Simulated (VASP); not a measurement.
Runs of VASP 6.6.1 on Co. The structure is that of space group P6_3/mmc (No. 194), or close to it. The cells are those of the table. 

```tsv
task	level	cell	cutoff (eV)	gap on the mesh (eV)	pressure (GPa)	moment (μB)
relaxation of cell and atoms	revPBE+D3(BJ)	relaxed from a = 2.471, b = 2.471, c = 8.088 Å, angles 90.0, 90.0, 120.0°, 4 atoms	600	none	-0.1	6.53
single point	PBEsol	a = 2.398, b = 2.398, c = 7.778 Å, angles 90.0, 90.0, 120.0°, 4 atoms	520	none	18.8	6.06
single point	PBEsol	a = 2.375, b = 2.375, c = 7.708 Å, angles 90.0, 90.0, 120.0°, 4 atoms	520	none	28.7	5.96
single point	revPBE	a = 2.471, b = 2.471, c = 8.088 Å, angles 90.0, 90.0, 120.0°, 4 atoms	520	none	(b)	6.61
single point	PBE+D3(BJ)	a = 2.474, b = 2.474, c = 8.000 Å, angles 90.0, 90.0, 120.0°, 4 atoms	600	none	-1.1	(a)
```

Alike in all rows: potentials or basis VASP PAW PBE potentials, release 64 (Co); spin collinear, ferromagnetic start; k mesh 12 × 12 × 4; smearing fermi-dirac 0.05 eV.

Q: Estimate the missing entries.

A: (a) 6.54; (b) 8.2.

Caveats: the PAW data sets were made with another functional, which shifts forces and pressure a little (at least some runs); the cell stands under pressure (at least some runs).

A gap of «none» marks levels without a gap at the run's occupations.

Wall time of the runs with 4 atoms in the input: revPBE single point, 81 s; PBEsol single point (2 runs), 2.7 to 3 min each; PBE+D3(BJ) single point, 4.7 min; revPBE+D3(BJ) cell relaxation, 21 min. They ran on one MPI rank of various AMD EPYC and Intel Xeon processors. Launch command: `mpirun -np 1 vasp_std > vasp.out`. Each time covers all that its run computed. The hosts were shared with other jobs, which can slow a run.
